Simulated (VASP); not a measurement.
# Ti in VASP: notebook, part 2 of 2

VASP 6.6.1. Earlier steps stand in the parts before.

### 3 Single point, PBE+D3(BJ)

File INCAR:

```
SYSTEM = Ti
PREC = Accurate
ENCUT = 400
EDIFF = 1E-6
ISMEAR = -1
SIGMA = 0.05
LREAL = .FALSE.
LASPH = .TRUE.
NELM = 120
ALGO = Normal
ISIF = 2
LWAVE = .FALSE.
LCHARG = .FALSE.
GGA = PE
IVDW = 12
NBANDS = 84
GGA_COMPAT = .FALSE.
NELMDL = -8
```

File KPOINTS:

```
Automatic mesh
0
G
  2 2 1
  0 0 0
```

File POSCAR:

```
Ti
1.0
    5.9000000000      0.0000000000      0.0000000000
    2.9500000000      5.1095500000      0.0000000000
    0.0000000000      0.0000000000     15.6846000000
Ti
12
Direct
    0.0000000000      0.0000000000      0.0637568060
    0.5000000000      0.0000000000      0.0637568060
   -0.0000024464      0.5000048928      0.0637568060
    0.4999975536      0.5000048928      0.0637568060
   -0.1209898139      0.3072677633      0.1949300588
    0.3759252453      0.2619800178      0.2065401732
   -0.1519049867      0.7581489564      0.2124313020
    0.3425171791      0.8169995401      0.1846397103
    0.0243225549     -0.0525095165      0.3554760721
    0.4708491384      0.0025051130      0.3423357943
   -0.0368518673      0.4489240735      0.3581283552
    0.4761063515      0.4825669580      0.3254274894
```

Potentials or basis: VASP PAW PBE potentials, release 64 (Ti_sv).

The run is started by

```sh
$ cat potpaw_PBE.64/Ti_sv/POTCAR > POTCAR
$ mpirun -np 1 vasp_std > vasp.out
```

OUTCAR:

```text
SYSTEM = Ti
   PREC = Accurate
   ENCUT = 400
   EDIFF = 1E-6
   ISMEAR = -1
   LREAL = .FALSE.
   LASPH = .TRUE.
   NELM = 120
   ISIF = 2
   GGA = PE
   IVDW = 12
   NELMDL = -8
 IVDW          = 12

 ion  position               nearest neighbor table
   1  0.000  0.000  0.064-   8 2.58   5 2.60
   2  0.500  0.000  0.064-   8 2.57   6 2.61
   3  1.000  0.500  0.064-   5 2.62   7 2.68
   4  0.500  0.500  0.064-   8 2.49   5 2.83
   5  0.879  0.307  0.195-   7 2.59   1 2.60   3 2.62  11 2.81   6 2.81   8 2.82   4 2.83  12 2.91

   6  0.376  0.262  0.207-  12 2.51  10 2.52   2 2.61   8 2.75   5 2.81   7 2.89
   7  0.848  0.758  0.212-   5 2.59   3 2.68  11 2.79  10 2.82   8 2.86   6 2.89   9 2.92
   8  0.343  0.817  0.185-   4 2.49   2 2.57   1 2.58   6 2.75  12 2.80   5 2.82   7 2.86
   9  0.024  0.947  0.355-  12 2.75  11 2.80  10 2.82   7 2.92
  10  0.471  0.003  0.342-   6 2.52   9 2.82   7 2.82  11 2.84  12 2.86
  11  0.963  0.449  0.358-   7 2.79   9 2.80   5 2.81  12 2.83  10 2.84
  12  0.476  0.483  0.325-   6 2.51   9 2.75   8 2.80  11 2.83  10 2.86   5 2.91

  LATTYP: Found a hexagonal cell.
 ALAT       =     5.9000001019
 C/A-ratio  =     2.6584067337

  Lattice vectors:

 A1 = (  -2.9500000000,  -5.1095500000,   0.0000000000)
 A2 = (   5.9000000000,   0.0000000000,   0.0000000000)
 A3 = (   0.0000000000,   0.0000000000,  15.6846000000)

Analysis of symmetry for initial positions (statically):
=====================================================================
 Subroutine PRICEL returns:
 Original cell was already a primitive cell.

 Routine SETGRP: Setting up the symmetry group for a
 hexagonal supercell.

 Subroutine GETGRP returns: Found  1 space group operations
 (whereof  1 operations were pure point group operations)
 out of a pool of 24 trial point group operations.

The static configuration has the point symmetry C_1 .

Analysis of symmetry for dynamics (positions and initial velocities):
=====================================================================
 Subroutine PRICEL returns:
[... 140 lines left out ...]
  energy-cutoff  :      400.00
  volume of cell :      472.83
 maximum number of plane-waves:      8583
 NGX is ok and might be reduce to    40

 number of electron     144.0000059 magnetization

 Free energy of the ion-electron system (eV)
  ---------------------------------------------------
  ext. energy  EPLUGINS =         0.00000000
  ---------------------------------------------------
  free energy    TOTEN  =       -85.18552568 eV

  energy without entropy =      -84.92663433  energy(sigma->0) =      -85.05608000

 E-fermi :   1.4119     XC(G=0):  -6.2698

 val. band max:        1.3874165451   @ k =   0.5000  -0.0000   0.0000
 cond. band min:       1.4441107798   @ k =   0.5000   0.5000   0.0000
 fundamental gap:      0.0566942348
 Fermi energy:         1.4118559927

 k-point     1 :       0.0000    0.0000    0.0000
  band No.  band energies     occupation
      1     -55.4964      2.00000
      2     -55.4176      2.00000
      3     -55.3334      2.00000
      4     -55.2654      2.00000
      5     -55.2553      2.00000
      6     -55.2406      2.00000
[... 337 lines left out ...]
     83       2.2674      0.00000
     84       2.2882      0.00000

------------------------ aborting loop because EDIFF is reached ----------------------------------------

 Edisp (eV)   -4.88130

 E8    (eV) :    -2.4135

  FORCE on cell =-STRESS in cart. coord.  units (eV):
  Direction    XX          YY          ZZ          XY          YZ          ZX
  --------------------------------------------------------------------------------------
  -------------------------------------------------------------------------------------
  Total     -12.73192    -4.82861     0.30885     2.04672     1.63098     1.40960
  in kB     -43.14162   -16.36157     1.04654     6.93522     5.52652     4.77639
  external pressure =      -19.49 kB  Pullay stress =        0.00 kB

 VOLUME and BASIS-vectors are now :
 -----------------------------------------------------------------------------
  energy-cutoff  :      400.00
  volume of cell :      472.83
      direct lattice vectors                 reciprocal lattice vectors
     5.900000000  0.000000000  0.000000000     0.169491525 -0.097855976  0.000000000
     2.950000000  5.109550000  0.000000000     0.000000000  0.195711951  0.000000000
     0.000000000  0.000000000 15.684600000     0.000000000  0.000000000  0.063756806

 POSITION                                       TOTAL-FORCE (eV/Angst)
 -----------------------------------------------------------------------------------
      0.00000      0.00000      1.00000        -0.889633     -0.163101     -0.474371
      2.95000      0.00000      1.00000         0.485211      0.182676     -0.490551
      7.37500      2.55480      1.00000         0.394658      0.080374     -0.033090
      4.42500      2.55480      1.00000        -0.171427     -0.677234     -0.433668
      6.09260      1.57000      3.05740        -1.213214     -0.972847      1.023222
      2.99080      1.33860      3.23950         0.082762      1.096406     -1.297677
      7.24030      3.87380      3.33190         1.194857      1.061567     -0.255503
      4.43100      4.17450      2.89600        -0.168732     -0.535953      2.052463
      2.93860      4.84125      5.57550        -0.148848      0.227837     -0.717826
      2.78540      0.01280      5.36940        -0.443531     -0.847338      0.527965
      7.00690      2.29380      5.61710         0.507304      0.279604     -0.147060
      4.23260      2.46570      5.10420         0.370595      0.268009      0.246097
 -----------------------------------------------------------------------------------
    total drift:                                0.000683      0.001828      0.001761

  FREE ENERGIE OF THE ION-ELECTRON SYSTEM (eV)
  ---------------------------------------------------
  free  energy   TOTEN  =       -90.0668282708 eV

  energy  without entropy=      -89.8079369254  energy(sigma->0) =      -89.93738260
```

OSZICAR:

```text
N       E                     dE             d eps       ncg     rms          rms(c)
DAV:   1     0.178736308884E+04    0.17874E+04   -0.69482E+04   720   0.154E+03
DAV:   2     0.172525361269E+03   -0.16148E+04   -0.15886E+04   672   0.544E+02
DAV:   3    -0.476661837017E+02   -0.22019E+03   -0.21358E+03  1080   0.176E+02
DAV:   4    -0.970393906417E+02   -0.49373E+02   -0.48355E+02  1016   0.646E+01
[... 27 lines left out ...]
DAV:  32    -0.851855069521E+02   -0.26912E-04   -0.18811E-05   768   0.216E-02    0.718E-03
DAV:  33    -0.851855186414E+02   -0.11689E-04   -0.47247E-06   616   0.115E-02    0.454E-03
DAV:  34    -0.851855232436E+02   -0.46022E-05   -0.11842E-06   456   0.663E-03    0.204E-03
DAV:  35    -0.851855253346E+02   -0.20910E-05   -0.10974E-06   456   0.439E-03    0.995E-04
DAV:  36    -0.851855256757E+02   -0.34115E-06   -0.26421E-07   400   0.307E-03
   1 F= -.90066828E+02 E0= -.89937383E+02  d E =-.258891E+00
```

stdout:

```text
POSCAR found type information on POSCAR Ti
 POSCAR found :  1 types and      12 ions
 scaLAPACK will be used
 LDA part: xc-table for (Slater+PW92), standard interpolation
 POSCAR, INCAR and KPOINTS ok, starting setup
 FFT: planning ... GRIDC
 FFT: planning ... GRID_SOFT
 FFT: planning ... GRID
 WAVECAR not read
 entering main loop
```

Run time: 6.7 min. Hardware: 1 thread of Intel Xeon (Emerald Rapids), shared host; peak memory 0.46 GiB.

Results:

- Free energy: -90.0668 eV
- Largest force: 2.128 eV/Å
- Band gap on the k mesh: zero (bands 72 and 73 overlap by 0.52 eV)
- Dispersion energy per atom: -0.407 eV

Forces on the atoms (eV/Å):
```
Ti  -0.890 -0.163 -0.474
Ti   0.485  0.183 -0.491
Ti   0.395  0.080 -0.033
Ti  -0.171 -0.677 -0.434
Ti  -1.213 -0.973  1.023
Ti   0.083  1.096 -1.298
Ti   1.195  1.062 -0.256
Ti  -0.169 -0.536  2.052
Ti  -0.149  0.228 -0.718
Ti  -0.444 -0.847  0.528
Ti   0.507  0.280 -0.147
Ti   0.371  0.268  0.246
```

Caveat: the k points lie up to 0.61 Å⁻¹ apart, too coarse for converged energies and pressures of a metal; the atoms stand as in a frame of molecular dynamics; there is no dipole correction, which matters where the two faces differ.

### 4 Single point, PBE+D3(BJ)

File INCAR:

```
SYSTEM = Ti
  PREC = Accurate
  ENCUT = 400
  EDIFF = 1E-6
  ISMEAR = -1
  SIGMA = 0.05
  LREAL = .FALSE.
  LASPH = .TRUE.
  NELM = 120
  ALGO = Normal
  ISIF = 2
  LWAVE = .FALSE.
  LCHARG = .TRUE.
  GGA = PE
  IVDW = 12
  LELF = .TRUE.
  LVHAR = .TRUE.
  NBANDS = 84
  GGA_COMPAT = .FALSE.
  NELMDL = -8
```

File KPOINTS:

```
regular mesh
0
G
  2 2 1
  0 0 0
```

File POSCAR:

```
Ti
1.0
    5.9000000000      0.0000000000      0.0000000000
    2.9500000000      5.1095500000      0.0000000000
    0.0000000000      0.0000000000     15.6846000000
Ti
12
Direct
    0.0000000000      0.0000000000      0.0637568060
    0.5000000000      0.0000000000      0.0637568060
   -0.0000024464      0.5000048928      0.0637568060
    0.4999975536      0.5000048928      0.0637568060
   -0.2005044469      0.2957207582      0.2022620915
    0.3283802202      0.3026293901      0.2018795506
   -0.1447899462      0.7819866720      0.2057432131
    0.3539224057      0.7965280700      0.1936039172
   -0.0331501993      0.0236224325      0.3520650829
    0.4550239379     -0.0065563504      0.3430116165
   -0.0762076044      0.4942118190      0.3534741084
    0.4574179444      0.5072658062      0.3439552172
```

Potentials or basis: VASP PAW PBE potentials, release 64 (Ti_sv).

The run is started by

```sh
$ cat potpaw_PBE.64/Ti_sv/POTCAR > POTCAR
$ mpirun -np 1 vasp_std > vasp.out
```

OUTCAR:

```text
SYSTEM = Ti
   PREC = Accurate
   ENCUT = 400
   EDIFF = 1E-6
   ISMEAR = -1
   LREAL = .FALSE.
   LASPH = .TRUE.
   NELM = 120
   ISIF = 2
   GGA = PE
   IVDW = 12
   NELMDL = -8
 IVDW          = 12

 ion  position               nearest neighbor table
   1  0.000  0.000  0.064-   5 2.66   8 2.73   7 2.91
   2  0.500  0.000  0.064-   6 2.66   8 2.71   7 2.88
   3  1.000  0.500  0.064-   7 2.65   6 2.75
   4  0.500  0.500  0.064-   8 2.54   5 2.68   6 2.87
   5  0.799  0.296  0.202-   1 2.66   4 2.68   9 2.74   6 2.76   8 2.81  12 2.84   7 2.88  11 2.90

   6  0.328  0.303  0.202-   2 2.66  10 2.72   3 2.75   5 2.76   7 2.81  12 2.81   4 2.87   8 2.92

   7  0.855  0.782  0.206-   3 2.65  11 2.78   6 2.81   5 2.88   2 2.88   1 2.91
   8  0.354  0.797  0.194-   4 2.54   2 2.71   1 2.73  12 2.79  10 2.81   5 2.81   6 2.92
   9  0.967  0.024  0.352-  11 2.66   5 2.74  10 2.80
  10  0.455  0.993  0.343-   6 2.72   9 2.80   8 2.81  12 2.86  11 2.86
  11  0.924  0.494  0.353-   9 2.66  12 2.72   7 2.78  10 2.86   5 2.90
  12  0.457  0.507  0.344-  11 2.72   8 2.79   6 2.81   5 2.84  10 2.86

  LATTYP: Found a hexagonal cell.
[... 535 lines left out ...]
     84       2.2703      0.00000

------------------------ aborting loop because EDIFF is reached ----------------------------------------

 Edisp (eV)   -4.86144

 E8    (eV) :    -2.4022

  FORCE on cell =-STRESS in cart. coord.  units (eV):
  Direction    XX          YY          ZZ          XY          YZ          ZX
  --------------------------------------------------------------------------------------
  -------------------------------------------------------------------------------------
  Total     -13.13205    -5.50543    -3.57665     0.69126     0.46539     2.01854
  in kB     -44.49744   -18.65494   -12.11934     2.34230     1.57694     6.83974
  external pressure =      -25.09 kB  Pullay stress =        0.00 kB

 VOLUME and BASIS-vectors are now :
 -----------------------------------------------------------------------------
  energy-cutoff  :      400.00
  volume of cell :      472.83
      direct lattice vectors                 reciprocal lattice vectors
     5.900000000  0.000000000  0.000000000     0.169491525 -0.097855976  0.000000000
     2.950000000  5.109550000  0.000000000     0.000000000  0.195711951  0.000000000
     0.000000000  0.000000000 15.684600000     0.000000000  0.000000000  0.063756806

 POSITION                                       TOTAL-FORCE (eV/Angst)
 -----------------------------------------------------------------------------------
      0.00000      0.00000      1.00000        -0.198758     -0.168526     -0.051938
      2.95000      0.00000      1.00000         0.400691     -0.038265     -0.042211
      7.37500      2.55480      1.00000        -0.340112     -0.215052      0.343885
      4.42500      2.55480      1.00000        -0.394786     -0.309114     -0.641189
      5.58940      1.51100      3.17240         1.370244      0.021456      0.310875
      2.83020      1.54630      3.16640        -0.522099      0.125691      0.172624
      7.35260      3.99560      3.22700        -0.113988      0.700823      0.078729
      4.43790      4.06990      3.03660        -0.548230      0.346186      1.049496
      5.77410      0.12070      5.52200        -0.199759     -0.336097     -0.413714
      5.61530      5.07605      5.38000         0.299802     -0.032580     -0.211475
      6.90830      2.52520      5.54410         0.315078     -0.157720     -0.251209
      4.19520      2.59190      5.39480        -0.068084      0.063197     -0.343872
 -----------------------------------------------------------------------------------
    total drift:                               -0.000947      0.000906      0.000423

  FREE ENERGIE OF THE ION-ELECTRON SYSTEM (eV)
  ---------------------------------------------------
  free  energy   TOTEN  =       -90.8028436768 eV

  energy  without entropy=      -90.5598228226  energy(sigma->0) =      -90.68133325
```

stdout:

```text
POSCAR found type information on POSCAR Ti
 POSCAR found :  1 types and      12 ions
 scaLAPACK will be used
 LDA part: xc-table for (Slater+PW92), standard interpolation
 POSCAR, INCAR and KPOINTS ok, starting setup
 FFT: planning ... GRIDC
 FFT: planning ... GRID_SOFT
 FFT: planning ... GRID
 WAVECAR not read
 entering main loop
```

Wall time 6.4 min (1 thread of Intel Xeon (Emerald Rapids), shared host); peak memory 0.46 GiB.

Results:

| Item | Value |
| --- | --- |
| Free energy | -90.8028 eV |
| Largest force | 1.405 eV/Å |
| Band gap on the k mesh | zero (bands 72 and 73 overlap by 0.68 eV) |
| Dispersion energy per atom | -0.405 eV |

Forces on the atoms (eV/Å):
```
Ti  -0.199 -0.169 -0.052
Ti   0.401 -0.038 -0.042
Ti  -0.340 -0.215  0.344
Ti  -0.395 -0.309 -0.641
Ti   1.370  0.021  0.311
Ti  -0.522  0.126  0.173
Ti  -0.114  0.701  0.079
Ti  -0.548  0.346  1.049
Ti  -0.200 -0.336 -0.414
Ti   0.300 -0.033 -0.211
Ti   0.315 -0.158 -0.251
Ti  -0.068  0.063 -0.344
```

Caveat: the k points lie up to 0.61 Å⁻¹ apart, too coarse for converged energies and pressures of a metal; the atoms stand as in a frame of molecular dynamics; there is no dipole correction, which matters where the two faces differ.

### 5 The runs side by side

| cell | gap on the mesh (eV) | largest force (eV/Å) |
| --- | --- | --- |
| as given, atomic positions A | none | 1.35 |
| as given, atomic positions B | none | 2.13 |
| as given, atomic positions C | none | 1.41 |

Alike in all rows: task single point; level PBE+D3(BJ); potentials or basis VASP PAW PBE potentials, release 64 (Ti_sv); no spin polarisation; k mesh 2 × 2 × 1; cutoff (eV) 400; smearing fermi-dirac 0.05 eV.

Caveats: all runs use coarse meshes; the atoms stand as in a frame of molecular dynamics; there is no dipole correction, which matters where the two faces differ.

Total energies depend on the potentials used, so only differences within one code and one set of settings carry meaning.

The gap in the log of VASP goes by the Fermi energy; the results here count the filled bands.